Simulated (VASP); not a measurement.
# Al2Ga3Sb3 (Pm-3m) in VASP: single point with PBE

Aim: the single point of Al2Ga3Sb3 with PBE.

Everything below comes from runs of VASP 6.6.1. Logs are shortened: lines on timing, memory, paths and dates and some standing lists are left out, and cuts for length are marked.

### 1 The cell of the first run

It takes space group Pm-3m (No. 221, cubic). The conventional cell has a = 5.674 Å, b = 5.674 Å, c = 5.674 Å, α = 90.00°, β = 90.00°, γ = 90.00°. Within 3.7 Å of Al (site symmetry m-3m) lie 6 Ga at 2.84 Å. Al (site symmetry m-3m) has 6 Sb at 2.84 Å within 3.7 Å. Within 3.7 Å of Ga (site symmetry 4/mmm) lie 2 Al at 2.84 Å and 4 Sb at 2.84 Å. Within 3.7 Å of Sb (site symmetry 4/mmm) lie 2 Al at 2.84 Å and 4 Ga at 2.84 Å.

The cell was generated, and may not be a known phase.

### 2 Single point, PBE

INCAR

```
PREC = Accurate ; ENCUT = 500
EDIFF = 1E-6 ; ISMEAR = 0
SIGMA = 0.2 ; LREAL = F
LASPH = T ; NELM = 120
ALGO = Normal ; ISIF = 2
LWAVE = F ; LCHARG = F
GGA = PE ; NBANDS = 40
GGA_COMPAT = F
```

KPOINTS

```
Automatic mesh
0
Gamma
  3 3 3
```

POSCAR

```
Al2Ga3Sb3
1.0
    5.6737408800      0.0000000000      0.0000000000
    0.0000000000      5.6737408800      0.0000000000
    0.0000000000      0.0000000000      5.6737408800
Al Ga Sb
2 3 3
Direct
    0.5000000000      0.5000000000      0.5000000000
    0.0000000000      0.0000000000      0.0000000000
    0.0000000000      0.5000000000      0.5000000000
    0.5000000000      0.0000000000      0.5000000000
    0.5000000000      0.5000000000      0.0000000000
    0.5000000000      0.0000000000      0.0000000000
    0.0000000000      0.5000000000      0.0000000000
    0.0000000000      0.0000000000      0.5000000000
```

Potentials or basis: VASP PAW PBE potentials, release 64 (Al, Ga_d, Sb).

Command:

```console
$ cat potpaw_PBE.64/Al/POTCAR potpaw_PBE.64/Ga_d/POTCAR potpaw_PBE.64/Sb/POTCAR > POTCAR
$ mpirun -np 1 vasp_std > vasp.out
```

OUTCAR:

```text
PREC = Accurate
   ENCUT = 500
   EDIFF = 1E-6
   ISMEAR = 0
   LREAL = F
   LASPH = T
   NELM = 120
   ISIF = 2
   GGA = PE

 ion  position               nearest neighbor table
   1  0.500  0.500  0.500-   3 2.84   4 2.84   5 2.84   5 2.84   4 2.84   3 2.84
   2  0.000  0.000  0.000-   6 2.84   7 2.84   8 2.84   8 2.84   7 2.84   6 2.84
   3  0.000  0.500  0.500-   1 2.84   7 2.84   8 2.84   7 2.84   8 2.84   1 2.84
   4  0.500  0.000  0.500-   1 2.84   6 2.84   8 2.84   6 2.84   1 2.84   8 2.84
   5  0.500  0.500  0.000-   1 2.84   6 2.84   7 2.84   1 2.84   6 2.84   7 2.84
   6  0.500  0.000  0.000-   2 2.84   4 2.84   5 2.84   4 2.84   5 2.84   2 2.84
   7  0.000  0.500  0.000-   2 2.84   3 2.84   5 2.84   3 2.84   2 2.84   5 2.84
   8  0.000  0.000  0.500-   2 2.84   3 2.84   4 2.84   2 2.84   3 2.84   4 2.84

  LATTYP: Found a simple cubic cell.
 ALAT       =     5.6737408800

  Lattice vectors:

 A1 = (   5.6737408800,   0.0000000000,   0.0000000000)
 A2 = (   0.0000000000,   5.6737408800,   0.0000000000)
 A3 = (   0.0000000000,   0.0000000000,   5.6737408800)

Analysis of symmetry for initial positions (statically):
=====================================================================
 Subroutine PRICEL returns:
 Original cell was already a primitive cell.

 Routine SETGRP: Setting up the symmetry group for a
 simple cubic supercell.

 Subroutine GETGRP returns: Found 48 space group operations
 (whereof 48 operations were pure point group operations)
 out of a pool of 48 trial point group operations.

The static configuration has the point symmetry O_h .

Analysis of symmetry for dynamics (positions and initial velocities):
=====================================================================
 Subroutine PRICEL returns:
 Original cell was already a primitive cell.

 Routine SETGRP: Setting up the symmetry group for a
 simple cubic supercell.

 Subroutine GETGRP returns: Found 48 space group operations
 (whereof 48 operations were pure point group operations)
 out of a pool of 48 trial point group operations.

The dynamic configuration has the point symmetry O_h .

 Subroutine INISYM returns: Found 48 space group operations
 (whereof 48 operations are pure point group operations),
 and found     1 'primitive' translations

----------------------------------------------------------------------------------------

                                     Primitive cell

  volume of cell :     182.6453

  direct lattice vectors                    reciprocal lattice vectors
     5.673740880  0.000000000  0.000000000     0.176250559  0.000000000  0.000000000
     0.000000000  5.673740880  0.000000000     0.000000000  0.176250559  0.000000000
     0.000000000  0.000000000  5.673740880     0.000000000  0.000000000  0.176250559

  length of vectors
     5.673740880  5.673740880  5.673740880     0.176250559  0.176250559  0.176250559

  position of ions in fractional coordinates (direct lattice)
     0.500000000  0.500000000  0.500000000
     0.000000000  0.000000000  0.000000000
     0.000000000  0.500000000  0.500000000
     0.500000000  0.000000000  0.500000000
     0.500000000  0.500000000  0.000000000
     0.500000000  0.000000000  0.000000000
     0.000000000  0.500000000  0.000000000
     0.000000000  0.000000000  0.500000000

  ion indices of the primitive-cell ions
   primitive index   ion index
                 1           1
                 2           2
                 3           3
                 4           4
                 5           5
                 6           6
                 7           7
                 8           8

----------------------------------------------------------------------------------------

 KPOINTS: Automatic mesh

Automatic generation of k-mesh.
 Grid dimensions read from file:
 generate k-points for:    3    3    3

 Generating k-lattice:

  Cartesian coordinates                     Fractional coordinates (reciprocal lattice)
     0.058750186  0.000000000  0.000000000     0.333333333  0.000000000  0.000000000
     0.000000000  0.058750186  0.000000000     0.000000000  0.333333333  0.000000000
     0.000000000  0.000000000  0.058750186     0.000000000  0.000000000  0.333333333

  Length of vectors
     0.058750186  0.058750186  0.058750186

  Shift w.r.t. Gamma in fractional coordinates (k-lattice)
     0.000000000  0.000000000  0.000000000

 Subroutine IBZKPT returns following result:
 ===========================================

 Found      4 irreducible k-points:

 Following reciprocal coordinates:
            Coordinates               Weight
  0.000000  0.000000  0.000000      1.000000
  0.333333  0.000000  0.000000      6.000000
  0.333333  0.333333  0.000000     12.000000
  0.333333  0.333333  0.333333      8.000000
   k-points           NKPTS =      4   k-points in BZ     NKDIM =      4   number of bands    NBANDS=     40
   number of dos      NEDOS =    301   number of ions     NIONS =      8
   total plane-waves  NPLWV =  74088
   dimension x,y,z NGX =    42 NGY =   42 NGZ =   42
   dimension x,y,z NGXF=    84 NGYF=   84 NGZF=   84
   ions per type =               2   3   3
   NGX,Y,Z   is equivalent  to a cutoff of  12.31, 12.31, 12.31 a.u.
   NGXF,Y,Z  is equivalent  to a cutoff of  24.61, 24.61, 24.61 a.u.
 SYSTEM =  unknown system
   PREC   = accura    normal or accurate (medium, high low for compatibility)
   ISTART =      0    job   : 0-new  1-cont  2-samecut
   ICHARG =      2    charge: 1-file 2-atom 10-const
   ISPIN  =      1    spin polarized calculation?
   LNONCOLLINEAR =      F non collinear calculations
   LSORBIT =      F    spin-orbit coupling
   LASPH  =      T    aspherical Exc in radial PAW
   ENCUT  =  500.0 eV  36.75 Ry    6.06 a.u.  10.34 10.34 10.34*2*pi/ulx,y,z
   NELM   =    120;   NELMIN=  2; NELMDL= -5     # of ELM steps
   EDIFF  = 0.1E-05   stopping-criterion for ELM
   LREAL  =      F    real-space projection
   EDIFFG = 0.1E-04   stopping-criterion for IOM
   NSW    =      0    number of steps for IOM
   IBRION =     -1    ionic relax: 0-MD 1-quasi-New 2-CG
   NFREE  =      0    steps in history (QN), initial steepest desc. (CG)
   ISIF   =      2    stress and relaxation
   ISYM   =      2    0-nonsym 1-usesym 2-fastsym
   POTIM  = 0.5000    time-step for ionic-motion
   TEBEG  =    0.0;   TEEND  =   0.0 temperature during run
   PSTRESS=    0.0 pullay stress
   NELECT =      60.0000    total number of electrons
   NUPDOWN=      -1.0000    fix difference up-down
   EMIN   =  10.00;   EMAX   =-10.00  energy-range for DOS
   EFERMI =   0.00;   METHOD = LEGACY
   ISMEAR =     0;   SIGMA  =   0.20  broadening in eV -4-tet -1-fermi 0-gaus
   EFERMI_NEDOS =   21; number of points for ismear=-14 and -15
   IALGO  =     38    algorithm
   IMIX   =      4    mixing-type and parameters
     AMIX     =   0.40;   BMIX     =  1.00
     AMIX_MAG =   1.60;   BMIX_MAG =  1.00
  volume/ion in A,a.u.               =      22.83       154.07
  Fermi-wavevector in a.u.,A,eV,Ry     =   1.129594  2.134623 17.360800  1.275983
  Thomas-Fermi vector in A             =   2.266288
   LORBIT       =      0    0 simple, 1 ext, 2 COOP (PROOUT), +10 PAW based schemes
   GGA     = PE    functional components
   LHFCALC =     F    Hartree Fock is set to
   AEXX    =    0.0000 exact exchange contribution
   IVDW    =     0    specifies the selected vdW correction
   LEPSILON=     F    determine dielectric tensor
   LRPA    =     F    only Hartree local field effects (RPA)
 non-spin polarized calculation
 Gauss-broadening in eV      SIGMA  =   0.20
  energy-cutoff  :      500.00
  volume of cell :      182.65
 maximum number of plane-waves:      4697
 NGX is ok and might be reduce to    42

 number of electron      60.0000064 magnetization

 Free energy of the ion-electron system (eV)
  ---------------------------------------------------
  ext. energy  EPLUGINS =         0.00000000
  ---------------------------------------------------
  free energy    TOTEN  =       -27.93218885 eV

  energy without entropy =      -27.85662066  energy(sigma->0) =      -27.89440475

 E-fermi :   6.4664     XC(G=0): -10.0852

 val. band max:        5.9375910471   @ k =   0.3333   0.3333   0.3333
 cond. band min:       6.4760298221   @ k =   0.3333   0.0000   0.0000
 fundamental gap:      0.5384387751
 Fermi energy:         6.4663987258

 k-point     1 :       0.0000    0.0000    0.0000
  band No.  band energies     occupation
      1      -8.5312      2.00000
      2      -8.5312      2.00000
      3      -8.5037      2.00000
      4      -8.4615      2.00000
      5      -8.4482      2.00000
      6      -8.4482      2.00000
[... 32 lines left out ...]
     39      12.5541      0.00000
     40      12.5541      0.00000

 k-point     2 :       0.3333    0.0000    0.0000
  band No.  band energies     occupation
      1      -8.5275      2.00000
      2      -8.5142      2.00000
      3      -8.4886      2.00000
      4      -8.4726      2.00000
      5      -8.4585      2.00000
      6      -8.4483      2.00000
[... 32 lines left out ...]
     39      11.2393      0.00000
     40      11.5110      0.00000

 k-point     3 :       0.3333    0.3333    0.0000
  band No.  band energies     occupation
      1      -8.5137      2.00000
      2      -8.5089      2.00000
      3      -8.4813      2.00000
      4      -8.4786      2.00000
      5      -8.4594      2.00000
      6      -8.4550      2.00000
[... 32 lines left out ...]
     39      11.1277      0.00000
     40      11.6375      0.00000

 k-point     4 :       0.3333    0.3333    0.3333
  band No.  band energies     occupation
      1      -8.5042      2.00000
      2      -8.5042      2.00000
      3      -8.4875      2.00000
      4      -8.4720      2.00000
      5      -8.4592      2.00000
      6      -8.4592      2.00000
[... 32 lines left out ...]
     39      10.7238      0.00000
     40      10.9283      0.00000

------------------------ aborting loop because EDIFF is reached ----------------------------------------

  FORCE on cell =-STRESS in cart. coord.  units (eV):
  Direction    XX          YY          ZZ          XY          YZ          ZX
  --------------------------------------------------------------------------------------
  -------------------------------------------------------------------------------------
  Total        0.8694666      0.8694666      0.8694666      0.0000000      0.0000000     -0.0000000
  in kB        7.6270221      7.6270221      7.6270221      0.0000000      0.0000000     -0.0000000
  external PRESSURE =       7.6270221 kB  Pullay stress =       0.0000000 kB

 VOLUME and BASIS-vectors are now :
 -----------------------------------------------------------------------------
  energy-cutoff  :      500.00
  volume of cell :      182.65
      direct lattice vectors                 reciprocal lattice vectors
     5.673740880  0.000000000  0.000000000     0.176250559  0.000000000  0.000000000
     0.000000000  5.673740880  0.000000000     0.000000000  0.176250559  0.000000000
     0.000000000  0.000000000  5.673740880     0.000000000  0.000000000  0.176250559

 POSITION                                       TOTAL-FORCE (eV/Angst)
 -----------------------------------------------------------------------------------
      2.83687      2.83687      2.83687         0.000000      0.000000      0.000000
      0.00000      0.00000      0.00000         0.000000      0.000000      0.000000
      0.00000      2.83687      2.83687         0.000000      0.000000      0.000000
      2.83687      0.00000      2.83687         0.000000      0.000000      0.000000
      2.83687      2.83687      0.00000         0.000000      0.000000      0.000000
      2.83687      0.00000      0.00000         0.000000      0.000000      0.000000
      0.00000      2.83687      0.00000         0.000000      0.000000      0.000000
      0.00000      0.00000      2.83687         0.000000      0.000000      0.000000
 -----------------------------------------------------------------------------------
    total drift:                                0.000000     -0.000000     -0.000000

  FREE ENERGIE OF THE ION-ELECTRON SYSTEM (eV)
  ---------------------------------------------------
  free  energy   TOTEN  =       -27.9321888456 eV

  energy  without entropy=      -27.8566206609  energy(sigma->0) =      -27.89440475
```

Run time: 31 s. Hardware: 1 thread of Intel Xeon 8481C, shared host; peak memory 0.26 GiB.

What came out:

```yaml
Free_energy: -27.9322 eV
Pressure: 0.8 GPa
Band_gap_on_the_k_mesh: zero (bands 30 and 31 overlap by 1.96 eV)
```

Levels at points of the mesh, in eV from the Fermi level:
```tsv
k point	band 28	band 29	band 30	band 31	band 32	band 33
(0.00, 0.00, 0.00)	-1.74	-1.74	-1.74	-1.61	0.94	0.94
```

Caveat: the k points lie up to 0.37 Å⁻¹ apart, too coarse for converged energies and pressures of a metal; spin-orbit coupling is left out, which moves the levels of the heavy elements.

The gap in the log of VASP goes by the Fermi energy; the results here count the filled bands.